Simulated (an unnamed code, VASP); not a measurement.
## Ca3Zr2N in VASP and in the unnamed code

```
Ca Zr N
1.0
     4.93222    0.00000    0.00000
    -2.46611    4.27143    0.00000
     0.00000    0.00000    5.81025
Ca Zr N
3 2 1
Direct
  0.50000 0.00000 0.00000
  0.00000 0.50000 0.00000
  0.50000 0.50000 0.00000
  0.00000 0.00000 0.21330
  0.00000 0.00000 0.78670
  0.00000 0.00000 0.50000
```

Alike in both runs: task relaxation of cell and atoms; functional PBE; k mesh 6 × 6 × 4; occupations gaussian, width 0.1 eV; no spin polarisation.

|  | VASP | unnamed code |
| --- | --- | --- |
| version | VASP 6.6.1 | unnamed code |
| potentials or method | VASP PAW PBE potentials, release 64 (Ca_sv, Zr_sv, N) | scalar-relativistic, plane waves, PAW |
| plane-wave cutoff (eV) | 600 | 420 |
| valence electrons in the cell | 59 | 59 |

The unnamed code gave:

```
gap on the k mesh at the Fermi level, each at its own relaxed structure (eV)  : none
relaxed volume (Å³/atom)                                                      : 47.70
relaxed length of the cell vector where the two differ most in proportion (Å) : 7.104
```

Task: Estimate VASP's values.

Result: gap on the k mesh at the Fermi level, each at its own relaxed structure (eV): none; relaxed volume (Å³/atom): 45.42; relaxed length of the cell vector where the two differ most in proportion (Å): 6.940.

A gap of «none» marks a metal or a gap that the smearing closes. One of these differences is far larger than is usual between the two programs; its cause wasn't traced.

Noted on VASP's run: the volume moved by over 15 %.

How long it took:

|  | VASP | unnamed code |
| --- | --- | --- |
| wall time | not given | 58 s |
| run on | 1 core | 1 thread |
| processor | Intel Xeon Platinum 8488C (Sapphire Rapids) | AMD EPYC 9R45 (Zen 5) |
| launch command | `mpirun -np 1 vasp_std > vasp.out` | `dft run input.yaml --threads 1 --pin off --max-ram 2560MiB --backend cpu --events-out ev --progress --plain --runs-dir out` |

Each time is that of a single run on a host shared with other jobs, which can slow it. The unnamed code's time covers its whole relaxation, of 16 steps. The unnamed code was a development build.
